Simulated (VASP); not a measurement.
# Pb (P6_3/mmc) in VASP: further runs, part 2 of 2

VASP 6.6.1.

### 4 Relaxation of shape and atoms at fixed volume, PBEsol (29.00 Å³/atom)

This run uses another cell than the first one, of 29.00 Å³/atom.

File INCAR:

```
SYSTEM = Pb
ALGO = Fast
EDIFF = 1E-6
EDIFFG = -0.01
ENCUT = 600
GGA = PS
IBRION = 2
ISIF = 4
ISMEAR = 0
LASPH = .TRUE.
LCHARG = .FALSE.
LREAL = .FALSE.
LWAVE = .FALSE.
NELM = 100
NSW = 50
PREC = Accurate
SIGMA = 0.1
```

File KPOINTS:

```
k-points
0
G
  15 15 8
  0 0 0
```

File POSCAR:

```
Pb
1.0
    3.4370905117      0.0000000000      0.0000000000
   -1.7185452558      2.9766076982      0.0000000000
    0.0000000000      0.0000000000      5.6693605392
Pb
2
Direct
    0.3333333333      0.6666666667      0.2500000000
    0.6666666667      0.3333333333      0.7500000000
```

Potentials or basis: VASP PAW PBE potentials, release 64 (Pb_d).

The run is started by

```console
> cat potpaw_PBE.64/Pb_d/POTCAR > POTCAR
> mpirun -np 1 vasp_std > vasp.out
```

OUTCAR:

```text
SYSTEM = Pb
   EDIFF = 1E-6
   EDIFFG = -0.01
   ENCUT = 600
   GGA = PS
   IBRION = 2
   ISIF = 4
   ISMEAR = 0
   LASPH = .TRUE.
   LREAL = .FALSE.
   NELM = 100
   NSW = 50
   PREC = Accurate

 ion  position               nearest neighbor table
   1  0.333  0.667  0.250-   2 3.46   2 3.46   2 3.46   2 3.46   2 3.46   2 3.46
   2  0.667  0.333  0.750-   1 3.46   1 3.46   1 3.46   1 3.46   1 3.46   1 3.46

  LATTYP: Found a hexagonal cell.
 ALAT       =     3.4370905117
 C/A-ratio  =     1.6494650111

  Lattice vectors:

 A1 = (   3.4370905117,   0.0000000000,   0.0000000000)
 A2 = (  -1.7185452558,   2.9766076982,   0.0000000000)
 A3 = (   0.0000000000,   0.0000000000,   5.6693605392)

Analysis of symmetry for initial positions (statically):
=====================================================================
 Subroutine PRICEL returns:
 Original cell was already a primitive cell.

 Routine SETGRP: Setting up the symmetry group for a
 hexagonal supercell.

 Subroutine GETGRP returns: Found 24 space group operations
 (whereof 12 operations were pure point group operations)
 out of a pool of 24 trial point group operations.

The static configuration has the point symmetry D_3d.
 The point group associated with its full space group is D_6h.

Analysis of symmetry for dynamics (positions and initial velocities):
=====================================================================
 Subroutine PRICEL returns:
 Original cell was already a primitive cell.

 Routine SETGRP: Setting up the symmetry group for a
 hexagonal supercell.

 Subroutine GETGRP returns: Found 24 space group operations
 (whereof 12 operations were pure point group operations)
 out of a pool of 24 trial point group operations.

The dynamic configuration has the point symmetry D_3d.
 The point group associated with its full space group is D_6h.

 Subroutine INISYM returns: Found 24 space group operations
 (whereof 12 operations are pure point group operations),
 and found     1 'primitive' translations

----------------------------------------------------------------------------------------

                                     Primitive cell

  volume of cell :      58.0025

  direct lattice vectors                    reciprocal lattice vectors
     3.437090512  0.000000000  0.000000000     0.290943749  0.167976452  0.000000000
    -1.718545256  2.976607698  0.000000000     0.000000000  0.335952904  0.000000000
     0.000000000  0.000000000  5.669360539     0.000000000  0.000000000  0.176386736

  length of vectors
     3.437090512  3.437090512  5.669360539     0.335952904  0.335952904  0.176386736

  position of ions in fractional coordinates (direct lattice)
     0.333333333  0.666666667  0.250000000
     0.666666667  0.333333333  0.750000000

  ion indices of the primitive-cell ions
   primitive index   ion index
                 1           1
                 2           2

----------------------------------------------------------------------------------------

 KPOINTS: k-points

Automatic generation of k-mesh.
 Grid dimensions read from file:
 generate k-points for:   15   15    8

 Generating k-lattice:

  Cartesian coordinates                     Fractional coordinates (reciprocal lattice)
     0.019396250  0.011198430  0.000000000     0.066666667 -0.000000000  0.000000000
     0.000000000  0.022396860  0.000000000     0.000000000  0.066666667  0.000000000
     0.000000000  0.000000000  0.022048342     0.000000000  0.000000000  0.125000000

  Length of vectors
     0.022396860  0.022396860  0.022048342

  Shift w.r.t. Gamma in fractional coordinates (k-lattice)
     0.000000000  0.000000000  0.000000000

 Subroutine IBZKPT returns following result:
 ===========================================

 Found    135 irreducible k-points:

 Following reciprocal coordinates:
            Coordinates               Weight
  0.000000  0.000000  0.000000      1.000000
  0.066667  0.000000  0.000000      6.000000
  0.133333  0.000000  0.000000      6.000000
  0.200000 -0.000000  0.000000      6.000000
  0.266667  0.000000  0.000000      6.000000
  0.333333  0.000000  0.000000      6.000000
[... 16 lines left out ...]
  0.333333  0.200000  0.000000     12.000000
  0.400000  0.200000  0.000000      6.000000
 [... further k-points ...]
   k-points           NKPTS =    135   k-points in BZ     NKDIM =    135   number of bands    NBANDS=     18
   number of dos      NEDOS =    301   number of ions     NIONS =      2
   total plane-waves  NPLWV =  37632
   dimension x,y,z NGX =    28 NGY =   28 NGZ =   48
   dimension x,y,z NGXF=    56 NGYF=   56 NGZF=   96
   ions per type =               2
   NGX,Y,Z   is equivalent  to a cutoff of  13.54, 13.54, 14.08 a.u.
   NGXF,Y,Z  is equivalent  to a cutoff of  27.09, 27.09, 28.15 a.u.
 SYSTEM =  Pb
   PREC   = accura    normal or accurate (medium, high low for compatibility)
   ISTART =      0    job   : 0-new  1-cont  2-samecut
   ICHARG =      2    charge: 1-file 2-atom 10-const
   ISPIN  =      1    spin polarized calculation?
   LNONCOLLINEAR =      F non collinear calculations
   LSORBIT =      F    spin-orbit coupling
   LASPH  =      T    aspherical Exc in radial PAW
   ENCUT  =  600.0 eV  44.10 Ry    6.64 a.u.   6.86  6.86 11.32*2*pi/ulx,y,z
   NELM   =    100;   NELMIN=  2; NELMDL= -5     # of ELM steps
   EDIFF  = 0.1E-05   stopping-criterion for ELM
   LREAL  =      F    real-space projection
   EDIFFG = -.1E-01   stopping-criterion for IOM
   NSW    =     50    number of steps for IOM
   IBRION =      2    ionic relax: 0-MD 1-quasi-New 2-CG
   NFREE  =      1    steps in history (QN), initial steepest desc. (CG)
   ISIF   =      4    stress and relaxation
   ISYM   =      2    0-nonsym 1-usesym 2-fastsym
   POTIM  = 0.5000    time-step for ionic-motion
   TEBEG  =    0.0;   TEEND  =   0.0 temperature during run
   PSTRESS=    0.0 pullay stress
   NELECT =      28.0000    total number of electrons
   NUPDOWN=      -1.0000    fix difference up-down
   EMIN   =  10.00;   EMAX   =-10.00  energy-range for DOS
   EFERMI =   0.00;   METHOD = LEGACY
   ISMEAR =     0;   SIGMA  =   0.10  broadening in eV -4-tet -1-fermi 0-gaus
   EFERMI_NEDOS =   21; number of points for ismear=-14 and -15
   IALGO  =     68    algorithm
   IMIX   =      4    mixing-type and parameters
     AMIX     =   0.40;   BMIX     =  1.00
     AMIX_MAG =   1.60;   BMIX_MAG =  1.00
  volume/ion in A,a.u.               =      29.00       195.71
  Fermi-wavevector in a.u.,A,eV,Ry     =   1.284237  2.426857 22.439620  1.649266
  Thomas-Fermi vector in A             =   2.416443
   LORBIT       =      0    0 simple, 1 ext, 2 COOP (PROOUT), +10 PAW based schemes
   GGA     = PS    functional components
   LHFCALC =     F    Hartree Fock is set to
   AEXX    =    0.0000 exact exchange contribution
   IVDW    =     0    specifies the selected vdW correction
   LEPSILON=     F    determine dielectric tensor
   LRPA    =     F    only Hartree local field effects (RPA)
 conjugate gradient relaxation of ions
 non-spin polarized calculation
 RMM-DIIS sequential band-by-band and
 Gauss-broadening in eV      SIGMA  =   0.10
  energy-cutoff  :      600.00
  volume of cell :       58.00
 maximum number of plane-waves:      1954
 NGX is ok and might be reduce to    28

 number of electron      28.0000002 magnetization

 Free energy of the ion-electron system (eV)
  ---------------------------------------------------
  ext. energy  EPLUGINS =         0.00000000
  ---------------------------------------------------
  free energy    TOTEN  =        -7.97715454 eV

  energy without entropy =       -7.97422881  energy(sigma->0) =       -7.97569168

 E-fermi :   7.5606     XC(G=0): -10.5587

 val. band max:        7.4937298942   @ k =   0.3333   0.0000   0.2500
 cond. band min:       7.5994437587   @ k =   0.4000   0.2000   0.5000
 fundamental gap:      0.1057138645
 Fermi energy:         7.5605685469

 k-point     1 :       0.0000    0.0000    0.0000
  band No.  band energies     occupation
      1      -9.4641      2.00000
      2      -9.4270      2.00000
      3      -9.3997      2.00000
      4      -9.3997      2.00000
      5      -9.3759      2.00000
      6      -9.3759      2.00000
[... 481 lines left out ...]
      5      -9.2992      2.00000
      6      -9.2654      2.00000
[... 10 lines left out ...]
     17       9.3927      0.00000
     18      10.1259      0.00000

 [... further k-points ...]

------------------------ aborting loop because EDIFF is reached ----------------------------------------

  FORCE on cell =-STRESS in cart. coord.  units (eV):
  Direction    XX          YY          ZZ          XY          YZ          ZX
  --------------------------------------------------------------------------------------
  -------------------------------------------------------------------------------------
  Total        0.5809489      0.5809489      0.5923658      0.0000000      0.0000000     -0.0000000
  in kB       16.0472951     16.0472951     16.3626611      0.0000000      0.0000000     -0.0000000
  external PRESSURE =      16.1524171 kB  Pullay stress =       0.0000000 kB

 VOLUME and BASIS-vectors are now :
 -----------------------------------------------------------------------------
  energy-cutoff  :      600.00
  volume of cell :       58.00
      direct lattice vectors                 reciprocal lattice vectors
     3.437090512  0.000000000  0.000000000     0.290943749  0.167976452  0.000000000
    -1.718545256  2.976607698  0.000000000     0.000000000  0.335952904  0.000000000
     0.000000000  0.000000000  5.669360539     0.000000000  0.000000000  0.176386736

 POSITION                                       TOTAL-FORCE (eV/Angst)
 -----------------------------------------------------------------------------------
     -0.00000      1.98441      1.41734        -0.000000     -0.000000      0.000000
      1.71855      0.99220      4.25202         0.000000      0.000000      0.000000
 -----------------------------------------------------------------------------------
    total drift:                               -0.000000      0.000000     -0.000000

  FREE ENERGIE OF THE ION-ELECTRON SYSTEM (eV)
  ---------------------------------------------------
  free  energy   TOTEN  =        -7.9771545380 eV

  energy  without entropy=       -7.9742288120  energy(sigma->0) =       -7.97569168

 reached required accuracy - stopping structural energy minimisation
```

Run time: 2.4 min. Hardware: 1 thread of Intel Xeon Platinum 8488C (Sapphire Rapids), shared host; peak memory 0.28 GiB.

What came out:

* Free energy: -7.9772 eV
* Pressure after relaxing: 1.6 GPa
* Band gap on the k mesh: zero (bands 14 and 15 overlap by 8.16 eV)

Final structure:
```cif
data_structure
_symmetry_space_group_name_H-M 'P 1'
_symmetry_Int_Tables_number 1
_cell_length_a 3.4371
_cell_length_b 3.4371
_cell_length_c 5.6694
_cell_angle_alpha 90.000
_cell_angle_beta 90.000
_cell_angle_gamma 120.000
_cell_volume 58.00
loop_
_atom_site_label
_atom_site_type_symbol
_atom_site_fract_x
_atom_site_fract_y
_atom_site_fract_z
_atom_site_occupancy
Pb1 Pb 0.33333 0.66667 0.25000 1
Pb2 Pb 0.66667 0.33333 0.75000 1
```

Levels at points of the mesh, in eV from the Fermi level:
```tsv
k point	band 12	band 13	band 14	band 15	band 16	band 17
(0.00, 0.00, 0.00)	-8.23	-4.42	5.98	5.98	7.75	7.82
(0.00, 0.00, 0.50)	-10.79	0.74	0.74	6.85	6.85	6.85
```

Caveat: the PAW data sets were made with another functional, which shifts forces and pressure a little; spin-orbit coupling is left out, which moves the levels of the heavy elements.

### 5 Relaxation of cell and atoms, PBEsol

This run uses another cell than the first one, of 29.31 Å³/atom.

File INCAR:

```
PREC = Accurate ; ENCUT = 600
EDIFF = 1E-7 ; ISMEAR = 0
SIGMA = 0.1 ; LREAL = F
LASPH = T ; NELM = 60
ALGO = Fast ; ISIF = 3
LWAVE = F ; LCHARG = F
GGA = PS ; IBRION = 2
NSW = 100 ; EDIFFG = -0.005
```

File KPOINTS:

```
regular mesh
0
Gamma
  15 15 8
```

File POSCAR:

```
Pb
1.0
    3.4800000000      0.0000000000      0.0000000000
   -1.7400000000      3.0137684052      0.0000000000
    0.0000000000      0.0000000000      5.5900000000
Pb
2
Direct
    0.3333333333      0.6666666667      0.2500000000
    0.6666666667      0.3333333333      0.7500000000
```

The run is started by

```console
> cat potpaw_PBE.64/Pb_d/POTCAR > POTCAR
> mpirun -np 1 vasp_std > vasp.out
```

Run time: 12 min. Hardware: 1 thread of Intel Xeon Platinum 8488C (Sapphire Rapids), shared host; peak memory 0.3 GiB.

It converged, with:

```
Free energy                           : -7.9857 eV
Relaxed volume                        : 29.90 Å³/atom
Relaxed cell                          : a = 3.472 Å, b = 3.472 Å, c = 5.728 Å, α = 90.00°, β = 90.00°, γ = 120.00°
Space group after relaxing (to 0.1 Å) : P6_3/mmc (No. 194)
Energy gained by relaxing             : 5.0 meV/atom
Ionic steps                           : 5
Pressure after relaxing               : 0.0 GPa
Band gap on the k mesh                : zero (bands 14 and 15 overlap by 7.89 eV)
```

The path:
```
step  energy change (eV)  largest force (eV/Å)  pressure (GPa)  volume (Å³)
   1              0.0000                0.0000            1.05        58.63
   2             -0.0085                0.0000           -0.38        60.27
   3             -0.0085                0.0000           -0.29        60.17
   4             -0.0098                0.0000           -0.08        59.88
   5             -0.0099                0.0000           -0.01        59.79
```

Final structure:
```
Pb
1.0
     3.47200    0.00000    0.00000
    -1.73600    3.00684    0.00000
     0.00000    0.00000    5.72751
Pb
2
Direct
  0.33333 0.66667 0.25000
  0.66667 0.33333 0.75000
```

Levels at points of the mesh, in eV from the Fermi level:
| k point | band 11 | band 12 | band 13 | band 14 | band 15 | band 16 | band 17 | band 18 |
| --- | --- | --- | --- | --- | --- | --- | --- | --- |
| (0.00, 0.00, 0.00) | -11.82 | -8.19 | -4.26 | 5.80 | 5.80 | 7.51 | 7.58 | 7.58 |
| (0.00, 0.00, 0.50) | -10.62 | -10.62 | 0.69 | 0.69 | 6.65 | 6.65 | 6.65 | 6.65 |

Caveat: the PAW data sets were made with another functional, which shifts forces and pressure a little; spin-orbit coupling is left out, which moves the levels of the heavy elements.

### 6 Overview

```csv
task,cell,gap on the mesh (eV),pressure (GPa)
relaxation of shape and atoms at fixed volume,"relaxed from a = 3.365, b = 3.365, c = 5.550 Å, angles 90.0, 90.0, 120.0°, 2 atoms",none,5.7
relaxation of shape and atoms at fixed volume,"relaxed from a = 3.401, b = 3.401, c = 5.610 Å, angles 90.0, 90.0, 120.0°, 2 atoms",none,3.5
relaxation of shape and atoms at fixed volume,"relaxed from a = 3.437, b = 3.437, c = 5.669 Å, angles 90.0, 90.0, 120.0°, 2 atoms",none,1.6
relaxation of cell and atoms,"relaxed from a = 3.480, b = 3.480, c = 5.590 Å, angles 90.0, 90.0, 120.0°, 2 atoms",none,0.0
```

Alike in all rows: level PBEsol; potentials or basis VASP PAW PBE potentials, release 64 (Pb_d); no spin polarisation; k mesh 15 × 15 × 8; cutoff (eV) 600; smearing gaussian 0.1 eV.

Caveats: the PAW data sets were made with another functional, which shifts forces and pressure a little; spin-orbit coupling is left out, which moves the levels of the heavy elements.

Absolute energies hang on the potentials; compare differences alone.

The gap in the log of VASP goes by the Fermi energy; the results here count the filled bands.